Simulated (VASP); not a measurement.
# Pt (Fm-3m) in VASP: a series of runs, part 2 of 2

VASP 6.6.1.

## 4. Single point, PBE

The input, INCAR:

```
ALGO = Normal
EDIFF = 1E-6
ENCUT = 500
GGA = PE
GGA_COMPAT = F
ISIF = 2
ISMEAR = 0
LASPH = T
LCHARG = F
LREAL = F
LWAVE = F
NBANDS = 11
NELM = 120
PREC = Accurate
SIGMA = 0.1
```

The input, KPOINTS:

```
k-points
0
Gamma
  8 8 8
```

The input, POSCAR:

```
Pt
1.0
    0.0000000000      1.9837499401      1.9837499401
    1.9837499401      0.0000000000      1.9837499401
    1.9837499401      1.9837499401      0.0000000000
Pt
1
Direct
    0.0000000000      0.0000000000      0.0000000000
```

Potentials or basis: VASP PAW PBE potentials, release 64 (Pt).

Command:

```
> cat potpaw_PBE.64/Pt/POTCAR > POTCAR
> mpirun -np 1 vasp_std > vasp.out
```

OUTCAR:

```text
EDIFF = 1E-6
   ENCUT = 500
   GGA = PE
   ISIF = 2
   ISMEAR = 0
   LASPH = T
   LREAL = F
   NELM = 120
   PREC = Accurate

 ion  position               nearest neighbor table
   1  0.000  0.000  0.000-

  LATTYP: Found a face centered cubic cell.
 ALAT       =     3.9674998802

  Lattice vectors:

 A1 = (   0.0000000000,   1.9837499401,   1.9837499401)
 A2 = (   1.9837499401,   0.0000000000,   1.9837499401)
 A3 = (   1.9837499401,   1.9837499401,   0.0000000000)

Analysis of symmetry for initial positions (statically):
=====================================================================
 Subroutine PRICEL returns:
 Original cell was already a primitive cell.

 Routine SETGRP: Setting up the symmetry group for a
 face centered cubic supercell.

 Subroutine GETGRP returns: Found 48 space group operations
 (whereof 48 operations were pure point group operations)
 out of a pool of 48 trial point group operations.

The static configuration has the point symmetry O_h .

Analysis of symmetry for dynamics (positions and initial velocities):
=====================================================================
 Subroutine PRICEL returns:
[... 167 lines left out ...]
      4       6.9992      2.00000
      5       9.0278      2.00000
      6       9.0278      2.00000
      7      25.3458      0.00000
      8      30.1135      0.00000
      9      30.1135      0.00000
     10      30.1135      0.00000
     11      35.3412      0.00000
[... 309 lines left out ...]
 k-point    24 :      -0.3750    0.2500    0.1250
  band No.  band energies     occupation
      1       4.8535      2.00000
      2       6.0419      2.00000
      3       7.3372      2.00000
      4       8.0456      2.00000
      5      10.3889      1.96328
      6      14.9307      0.00000
      7      15.8979      0.00000
      8      24.9990      0.00000
      9      25.4907      0.00000
     10      29.5772      0.00000
     11      36.4185      0.00000

 [... further k-points ...]

------------------------ aborting loop because EDIFF is reached ----------------------------------------

  FORCE on cell =-STRESS in cart. coord.  units (eV):
  Direction    XX          YY          ZZ          XY          YZ          ZX
  --------------------------------------------------------------------------------------
  -------------------------------------------------------------------------------------
  Total       -0.0641758     -0.0641758     -0.0641758      0.0000000      0.0000000     -0.0000000
  in kB       -6.5855395     -6.5855395     -6.5855395      0.0000000      0.0000000     -0.0000000
  external PRESSURE =      -6.5855395 kB  Pullay stress =       0.0000000 kB

 VOLUME and BASIS-vectors are now :
 -----------------------------------------------------------------------------
  energy-cutoff  :      500.00
  volume of cell :       15.61
      direct lattice vectors                 reciprocal lattice vectors
     0.000000000  1.983749940  1.983749940    -0.252047897  0.252047897  0.252047897
     1.983749940  0.000000000  1.983749940     0.252047897 -0.252047897  0.252047897
     1.983749940  1.983749940  0.000000000     0.252047897  0.252047897 -0.252047897

 POSITION                                       TOTAL-FORCE (eV/Angst)
 -----------------------------------------------------------------------------------
      0.00000      0.00000      0.00000         0.000000      0.000000      0.000000
 -----------------------------------------------------------------------------------
    total drift:                                0.000000     -0.000000     -0.000000

  FREE ENERGIE OF THE ION-ELECTRON SYSTEM (eV)
  ---------------------------------------------------
  free  energy   TOTEN  =        -6.0865428450 eV

  energy  without entropy=       -6.0770108303  energy(sigma->0) =       -6.08177684
```

OSZICAR:

```text
N       E                     dE             d eps       ncg     rms          rms(c)
DAV:   1     0.376668906260E+02    0.37667E+02   -0.50916E+03   654   0.810E+02
DAV:   2    -0.596299232080E+01   -0.43630E+02   -0.41930E+02   753   0.172E+02
DAV:   3    -0.648627421952E+01   -0.52328E+00   -0.51925E+00   731   0.180E+01
DAV:   4    -0.648825827773E+01   -0.19841E-02   -0.19840E-02   719   0.130E+00
DAV:   5    -0.648827484593E+01   -0.16568E-04   -0.16567E-04   758   0.111E-01    0.116E+01
DAV:   6    -0.612923777715E+01    0.35904E+00   -0.82633E-01   671   0.727E+00    0.609E+00
DAV:   7    -0.608991561538E+01    0.39322E-01   -0.14686E-01   725   0.300E+00    0.242E+00
DAV:   8    -0.608678448262E+01    0.31311E-02   -0.51240E-03   668   0.610E-01    0.621E-01
DAV:   9    -0.608654140417E+01    0.24308E-03   -0.12813E-04   710   0.998E-02    0.634E-02
DAV:  10    -0.608654303546E+01   -0.16313E-05   -0.41590E-06   784   0.163E-02    0.686E-03
DAV:  11    -0.608654284504E+01    0.19042E-06   -0.35047E-08   397   0.180E-03
   1 F= -.60865428E+01 E0= -.60817768E+01  d E =-.953201E-02
```

stdout:

```text
POSCAR found type information on POSCAR Pt
 POSCAR found :  1 types and       1 ions
 scaLAPACK will be used
 LDA part: xc-table for (Slater+PW92), standard interpolation
 POSCAR, INCAR and KPOINTS ok, starting setup
 FFT: planning ... GRIDC
 FFT: planning ... GRID_SOFT
 FFT: planning ... GRID
 WAVECAR not read
 entering main loop
```

Run time: 3.8 s. Hardware: 1 thread of Intel Xeon 8259CL, shared host; peak memory 0.13 GiB.

What came out:

| Property | Result |
| --- | --- |
| Free energy | -6.0865 eV |
| Pressure | -0.7 GPa |
| Band gap on the k mesh | zero (bands 5 and 6 overlap by 2.09 eV) |

Levels at points of the mesh, in eV from the Fermi level:
```csv
k point,band 3,band 4,band 5,band 6,band 7,band 8
"(0.00, 0.00, 0.00)",-3.54,-3.54,-1.51,-1.51,14.81,19.58
"(0.50, 0.00, 0.00)",-3.59,-0.26,0.07,0.07,5.63,14.37
"(0.50, 0.50, 0.00)",0.03,0.49,0.49,1.92,8.56,11.36
```

Caveat: spin-orbit coupling is left out, which moves the levels of the heavy elements.

## 5. Relaxation of cell and atoms, PBE

The input, INCAR:

```
SYSTEM = Pt
PREC = Accurate
ENCUT = 500
EDIFF = 1E-7
ISMEAR = 0
SIGMA = 0.1
LREAL = .FALSE.
LASPH = .TRUE.
NELM = 120
ALGO = Normal
ISIF = 3
LWAVE = .FALSE.
LCHARG = .FALSE.
GGA = PE
IBRION = 2
NSW = 100
EDIFFG = -0.05
GGA_COMPAT = .FALSE.
NELMIN = 4
```

The input, KPOINTS:

```
regular mesh
0
G
  8 8 8
  0 0 0
```

The input, POSCAR:

```
Pt
1.0
    0.0000000000      1.9579000000      1.9579000000
    1.9579000000      0.0000000000      1.9579000000
    1.9579000000      1.9579000000      0.0000000000
Pt
1
Direct
    0.0000000000      0.0000000000      0.0000000000
```

Command:

```
> cat potpaw_PBE.64/Pt/POTCAR > POTCAR
> mpirun -np 1 vasp_std > vasp.out
```

Wall time 8.6 s (1 thread of Intel Xeon 8259CL, shared host); peak memory 0.13 GiB.

It converged, with:

```yaml
Free_energy: -6.0861 eV
Relaxed_volume: 15.59 Å³/atom
Relaxed_cell: a = 2.804 Å, b = 2.804 Å, c = 2.804 Å, α = 60.00°, β = 60.00°, γ = 60.00°
Space_group_after_relaxing_to_0.1_Å: Fm-3m (No. 225)
Energy_gained_by_relaxing: 17.2 meV/atom
Ionic_steps: 3
Pressure_after_relaxing: -0.3 GPa
Band_gap_on_the_k_mesh: zero (bands 5 and 6 overlap by 2.10 eV)
```

The path:
```
step  energy change (eV)  largest force (eV/Å)  pressure (GPa)  volume (Å³)
   1              0.0000                0.0000           10.27        15.01
   2              0.0885                0.0000          -18.45        17.20
   3             -0.0172                0.0000           -0.33        15.59
```

Final structure:
```
Pt
1.0
     0.00000    1.98296    1.98296
     1.98296    0.00000    1.98296
     1.98296    1.98296    0.00000
Pt
1
Cartesian
  0.0000 0.0000 0.0000
```

Levels at points of the mesh, in eV from the Fermi level:
```
           k point  band 3  band 4  band 5  band 6  band 7  band 8
(0.00, 0.00, 0.00)   -3.54   -3.54   -1.51   -1.51   14.81   19.58
(0.50, 0.00, 0.00)   -3.60   -0.26    0.07    0.07    5.64   14.36
(0.50, 0.50, 0.00)    0.03    0.49    0.49    1.92    8.57   11.36
```

Caveat: spin-orbit coupling is left out, which moves the levels of the heavy elements. Zero-point motion and thermal expansion aren't in these numbers.

## 6. Relaxation of cell and atoms, PBE

The input, INCAR:

```
PREC = Accurate
ENCUT = 500
EDIFF = 1E-7
ISMEAR = 0
SIGMA = 0.1
LREAL = False
LASPH = True
NELM = 120
ALGO = Normal
ISIF = 3
LWAVE = False
LCHARG = False
GGA = PE
IBRION = 2
NSW = 80
EDIFFG = -0.015
GGA_COMPAT = False
NELMIN = 4
```

The input, KPOINTS:

```
regular mesh
0
Gamma
  8 8 8
```

The input, POSCAR:

```
Pt
1.0
   -3.9701101066      3.9701101066      0.0000000000
   -3.9701101066      0.0000000000      3.9701101066
    0.0000000000      3.9701101066      3.9701101066
Pt
8
Direct
    0.0000000000      0.0000000000      0.0000000000
    0.5000000000      0.0000000000      0.0000000000
    0.0000000000      0.5000000000      0.0000000000
    0.0000000000      0.0000000000      0.5000000000
    0.5000000000      0.5000000000      0.0000000000
    0.5000000000      0.0000000000      0.5000000000
    0.0000000000      0.5000000000      0.5000000000
    0.5000000000      0.5000000000      0.5000000000
```

Potentials or basis: VASP PAW PBE potentials, release 64 (Pt).

Command:

```
> cat potpaw_PBE.64/Pt/POTCAR > POTCAR
> mpirun -np 1 vasp_std > vasp.out
```

Wall time 9.2 min (1 thread of Oxide Virtual Turin-like, shared host); peak memory 0.29 GiB.

The run converged. Its results:

- Free energy: -48.8122 eV
- Relaxed volume: 15.61 Å³/atom
- Relaxed cell: a = 5.610 Å, b = 5.610 Å, c = 5.610 Å, α = 60.00°, β = 60.00°, γ = 60.00°
- Space group after relaxing (to 0.1 Å): Fm-3m (No. 225)
- Energy gained by relaxing: 0.1 meV/atom
- Ionic steps: 3
- Pressure after relaxing: 0.0 GPa
- Band gap on the k mesh: zero (bands 40 and 41 overlap by 0.78 eV)

The path:
```csv
step,energy change (eV),largest force (eV/Å),pressure (GPa),volume (Å³)
1,0.0000,0.0000,-0.57,125.15
2,0.0027,0.0000,1.47,124.14
3,-0.0005,0.0000,0.01,124.86
```

Final structure:
```
Pt
1.0
    -3.96701    3.96701    0.00000
    -3.96701    0.00000    3.96701
     0.00000    3.96701    3.96701
Pt
8
Direct
  0.00000 0.00000 0.00000
  0.50000 0.00000 0.00000
  0.00000 0.50000 0.00000
  0.00000 0.00000 0.50000
  0.50000 0.50000 0.00000
  0.50000 0.00000 0.50000
  0.00000 0.50000 0.50000
  0.50000 0.50000 0.50000
```

Levels at points of the mesh, in eV from the Fermi level:
| k point | band 37 | band 38 | band 39 | band 40 | band 41 | band 42 | band 43 | band 44 |
| --- | --- | --- | --- | --- | --- | --- | --- | --- |
| (0.00, 0.00, 0.00) | 0.05 | 0.05 | 0.05 | 0.48 | 0.48 | 0.48 | 0.48 | 0.48 |
| (0.50, 0.00, 0.00) | 0.17 | 0.17 | 0.17 | 0.17 | 0.17 | 0.17 | 2.97 | 2.97 |
| (0.50, 0.50, 0.00) | -1.61 | -1.61 | -0.80 | -0.80 | 0.48 | 0.48 | 1.81 | 1.81 |

Caveat: spin-orbit coupling is left out, which moves the levels of the heavy elements.

## 7. The runs side by side

```csv
task,cell,k mesh,cutoff (eV),gap on the mesh (eV),pressure (GPa),relaxed volume (Å³/atom)
single point,"a = 2.863, b = 2.863, c = 4.050 Å, 2 atoms, atomic positions A",18 × 18 × 14,520,none,-12.9,-
single point,"a = 2.892, b = 2.892, c = 4.089 Å, 2 atoms, atomic positions A",18 × 18 × 14,520,none,-17.6,-
single point,"a = 2.805 Å, angles 60.0°, 1 atom, atomic positions B",8 × 8 × 8,500,none,-0.7,-
relaxation of cell and atoms,"relaxed from a = 2.769 Å, angles 60.0°, 1 atom, atomic positions B",8 × 8 × 8,500,none,-0.3,15.59
relaxation of cell and atoms,"relaxed from a = 5.615 Å, angles 60.0°, 8 atoms, atomic positions C",8 × 8 × 8,500,none,0.0,15.61
```

Alike in all rows: level PBE; potentials or basis VASP PAW PBE potentials, release 64 (Pt); no spin polarisation; smearing gaussian 0.1 eV.

Caveats: spin-orbit coupling is left out, which moves the levels of the heavy elements; the cell stands under tension (at least some runs).

Absolute energies hang on the potentials; compare differences alone.
